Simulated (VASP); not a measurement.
Write the native input for VASP 6.6.1 that does the following.

| Property | Result |
| --- | --- |
| Task | single point |
| Functional | PBE |
| Potentials or basis | VASP PAW PBE potentials, release 64 (Na_pv) |
| Cutoff | 520 eV |
| k mesh | 15 × 15 × 8 |
| Occupations | gaussian, width 0.15 eV |
| Spin | no spin polarisation |
| Dipole correction | no |
| Further INCAR settings | ALGO = Fast; EDIFF = 1e-06; NBANDS = 14 |

The structure of Na lies in POSCAR:

```
Na
1.0
    3.9553510475      0.0000000000      0.0000000000
   -1.9776755237      3.4254344880      0.0000000000
    0.0000000000      0.0000000000      6.3078500000
Na
2
Direct
    0.3333333333      0.6666666667      0.2500000000
    0.6666666667      0.3333333333      0.7500000000
```

This isn't the form of Na at room conditions, which is bcc.

This cell differs from its parent crystal: strain +0.050 along x and y, +0.025 along z.

The input as run:

INCAR

```
PREC = Accurate ; ENCUT = 520
EDIFF = 1E-6 ; ISMEAR = 0
SIGMA = 0.15 ; LREAL = False
LASPH = True ; NELM = 60
ALGO = Fast ; ISIF = 2
LWAVE = False ; LCHARG = False
GGA = PE ; NBANDS = 14
```

KPOINTS

```
regular mesh
0
Gamma
  15 15 8
```

Potentials or basis: VASP PAW PBE potentials, release 64 (Na_pv).

Command:

```bash
$ cat potpaw_PBE.64/Na_pv/POTCAR > POTCAR
$ mpirun -np 1 vasp_std > vasp.out
```

It gave:

- Pressure: -0.8 GPa
- Band gap on the k mesh: zero (bands 7 and 8 overlap by 3.91 eV)

Caveat: the cell differs from its parent crystal (strain +0.050 along x and y, +0.025 along z).

It took 2.9 min on 1 thread of Oxide Virtual Turin-like Processor (shared host), peak memory 0.24 GiB.
